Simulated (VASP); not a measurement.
# SiSbSe (P2_13) in VASP: further runs, part 2 of 2

VASP 6.6.1.

### 3 Single point, PBE

Input file INCAR:

```
PREC = Accurate
ENCUT = 500
EDIFF = 1E-6
ISMEAR = 0
SIGMA = 0.1
LREAL = F
LASPH = T
NELM = 120
ALGO = Normal
ISIF = 2
LWAVE = F
LCHARG = F
GGA = PE
NBANDS = 42
GGA_COMPAT = F
```

Input file KPOINTS:

```
regular mesh
0
Gamma
  4 4 4
```

Input file POSCAR:

```
SiSbSe
1.0
    6.6138705766      0.0000000000      0.0000000000
    0.0000000000      6.6138705766      0.0000000000
    0.0000000000      0.0000000000      6.6138705766
Si Sb Se
4 4 4
Direct
    0.5006990533      0.4993009467      0.9993009467
    0.9993009467      0.5006990533      0.4993009467
    0.0006990533      0.0006990533      0.0006990533
    0.4993009467      0.9993009467      0.5006990533
    0.1167358707      0.8832641293      0.3832641293
    0.3832641293      0.1167358707      0.8832641293
    0.6167358707      0.6167358707      0.6167358707
    0.8832641293      0.3832641293      0.1167358707
    0.8856554864      0.1143445136      0.6143445136
    0.6143445136      0.8856554864      0.1143445136
    0.3856554864      0.3856554864      0.3856554864
    0.1143445136      0.6143445136      0.8856554864
```

Potentials or basis: VASP PAW PBE potentials, release 64 (Si, Sb, Se).

Command:

```
$ cat potpaw_PBE.64/Si/POTCAR potpaw_PBE.64/Sb/POTCAR potpaw_PBE.64/Se/POTCAR > POTCAR
$ mpirun -np 1 vasp_std > vasp.out
```

OUTCAR:

```text
PREC = Accurate
   ENCUT = 500
   EDIFF = 1E-6
   ISMEAR = 0
   LREAL = F
   LASPH = T
   NELM = 120
   ISIF = 2
   GGA = PE

 ion  position               nearest neighbor table
   1  0.501  0.499  0.999-   6 2.76   7 2.76   8 2.76  10 2.77  12 2.77  11 2.77
   2  0.999  0.501  0.499-   5 2.76   7 2.76   8 2.76   9 2.77  11 2.77  12 2.77
   3  0.001  0.001  0.001-   5 2.76   6 2.76   8 2.76   9 2.77  10 2.77  12 2.77
   4  0.499  0.999  0.501-   5 2.76   6 2.76   7 2.76   9 2.77  11 2.77  10 2.77
   5  0.117  0.883  0.383-   9 2.65   3 2.76   4 2.76   2 2.76
   6  0.383  0.117  0.883-  10 2.65   3 2.76   4 2.76   1 2.76
   7  0.617  0.617  0.617-  11 2.65   2 2.76   4 2.76   1 2.76
   8  0.883  0.383  0.117-  12 2.65   3 2.76   1 2.76   2 2.76
   9  0.886  0.114  0.614-   5 2.65   4 2.77   2 2.77   3 2.77
  10  0.614  0.886  0.114-   6 2.65   1 2.77   4 2.77   3 2.77
  11  0.386  0.386  0.386-   7 2.65   4 2.77   2 2.77   1 2.77
  12  0.114  0.614  0.886-   8 2.65   1 2.77   2 2.77   3 2.77

  LATTYP: Found a simple cubic cell.
 ALAT       =     6.6138705766

  Lattice vectors:

 A1 = (   6.6138705766,   0.0000000000,   0.0000000000)
 A2 = (   0.0000000000,   6.6138705766,   0.0000000000)
 A3 = (   0.0000000000,   0.0000000000,   6.6138705766)

Analysis of symmetry for initial positions (statically):
=====================================================================
 Subroutine PRICEL returns:
 Original cell was already a primitive cell.

 Routine SETGRP: Setting up the symmetry group for a
 simple cubic supercell.

 Subroutine GETGRP returns: Found 12 space group operations
 (whereof  3 operations were pure point group operations)
 out of a pool of 48 trial point group operations.

The static configuration has the point symmetry C_3 .
 The point group associated with its full space group is T   .

Analysis of symmetry for dynamics (positions and initial velocities):
=====================================================================
[... 147 lines left out ...]
   LRPA    =     F    only Hartree local field effects (RPA)
 non-spin polarized calculation
 Gauss-broadening in eV      SIGMA  =   0.10
  energy-cutoff  :      500.00
  volume of cell :      289.31
 maximum number of plane-waves:      7400
   NGX = 25   NGY = 25   NGZ = 25

 number of electron      60.0000000 magnetization

 Free energy of the ion-electron system (eV)
  ---------------------------------------------------
  ext. energy  EPLUGINS =         0.00000000
  ---------------------------------------------------
  free energy    TOTEN  =       -50.89800610 eV

  energy without entropy =      -50.87543282  energy(sigma->0) =      -50.88671946

 E-fermi :   6.3353     XC(G=0):  -9.7020

 val. band max:        6.2879335431   @ k =   0.2500   0.2500   0.2500
 cond. band min:       6.4155755480   @ k =   0.2500   0.2500   0.0000
 fundamental gap:      0.1276420049
 Fermi energy:         6.3352893949

 k-point     1 :       0.0000    0.0000    0.0000
  band No.  band energies     occupation
      1      -8.2288      2.00000
      2      -7.2165      2.00000
      3      -7.2165      2.00000
      4      -7.2165      2.00000
      5      -3.6133      2.00000
      6      -3.5258      2.00000
[... 484 lines left out ...]
     41      10.4510      0.00000
     42      10.4510      0.00000

------------------------ aborting loop because EDIFF is reached ----------------------------------------

  FORCE on cell =-STRESS in cart. coord.  units (eV):
  Direction    XX          YY          ZZ          XY          YZ          ZX
  --------------------------------------------------------------------------------------
  -------------------------------------------------------------------------------------
  Total        0.0011763      0.0011763      0.0011763     -0.0000000     -0.0000000     -0.0000000
  in kB        0.0065141      0.0065141      0.0065141     -0.0000000     -0.0000000     -0.0000000
  external PRESSURE =       0.0065141 kB  Pullay stress =       0.0000000 kB

 VOLUME and BASIS-vectors are now :
 -----------------------------------------------------------------------------
  energy-cutoff  :      500.00
  volume of cell :      289.31
      direct lattice vectors                 reciprocal lattice vectors
     6.613870577  0.000000000  0.000000000     0.151197395  0.000000000  0.000000000
     0.000000000  6.613870577  0.000000000     0.000000000  0.151197395  0.000000000
     0.000000000  0.000000000  6.613870577     0.000000000  0.000000000  0.151197395

 POSITION                                       TOTAL-FORCE (eV/Angst)
 -----------------------------------------------------------------------------------
      3.31156      3.30231      6.60925         0.001578     -0.001578     -0.001578
      6.60925      3.31156      3.30231        -0.001578      0.001578     -0.001578
      0.00462      0.00462      0.00462         0.001578      0.001578      0.001578
      3.30231      6.60925      3.31156        -0.001578     -0.001578      0.001578
      0.77208      5.84179      2.53486        -0.040905      0.040905      0.040905
      2.53486      0.77208      5.84179         0.040905     -0.040905      0.040905
      4.07901      4.07901      4.07901        -0.040905     -0.040905     -0.040905
      5.84179      2.53486      0.77208         0.040905      0.040905     -0.040905
      5.85761      0.75626      4.06320         0.034059     -0.034059     -0.034059
      4.06320      5.85761      0.75626        -0.034059      0.034059     -0.034059
      2.55068      2.55068      2.55068         0.034059      0.034059      0.034059
      0.75626      4.06320      5.85761        -0.034059     -0.034059      0.034059
 -----------------------------------------------------------------------------------
    total drift:                                0.000000      0.000000      0.000000

  FREE ENERGIE OF THE ION-ELECTRON SYSTEM (eV)
  ---------------------------------------------------
  free  energy   TOTEN  =       -50.8980060991 eV

  energy  without entropy=      -50.8754328226  energy(sigma->0) =      -50.88671946
```

Wall time 82 s (1 thread of Intel Xeon 8481C, shared host); peak memory 0.39 GiB.

What came out:

* Free energy: -50.8980 eV
* Pressure: 0.0 GPa
* Largest force: 0.071 eV/Å
* Band gap on the k mesh: zero (bands 30 and 31 overlap by 2.31 eV)

Forces in eV/Å, atoms in the order of the input:
```
Si   0.002 -0.002 -0.002
Si  -0.002  0.002 -0.002
Si   0.002  0.002  0.002
Si  -0.002 -0.002  0.002
Sb  -0.041  0.041  0.041
Sb   0.041 -0.041  0.041
Sb  -0.041 -0.041 -0.041
Sb   0.041  0.041 -0.041
Se   0.034 -0.034 -0.034
Se  -0.034  0.034 -0.034
Se   0.034  0.034  0.034
Se  -0.034 -0.034  0.034
```

Levels at points of the mesh, in eV from the Fermi level:
```tsv
k point	band 27	band 28	band 29	band 30	band 31	band 32	band 33	band 34
(0.00, 0.00, 0.00)	-1.29	-0.60	-0.60	1.11	1.41	1.41	1.41	1.70
(0.50, 0.00, 0.00)	-0.59	-0.59	-0.34	-0.34	0.41	0.41	1.32	1.32
(0.50, 0.50, 0.00)	-1.83	-1.83	-0.19	-0.19	-0.07	-0.07	1.39	1.39
(0.50, 0.50, 0.50)	-1.87	-1.87	-1.19	-1.19	-1.19	-1.19	1.57	1.57
```

Caveat: spin-orbit coupling is left out, which moves the levels of the heavy elements.

The gap in the log of VASP goes by the Fermi energy; the results here count the filled bands.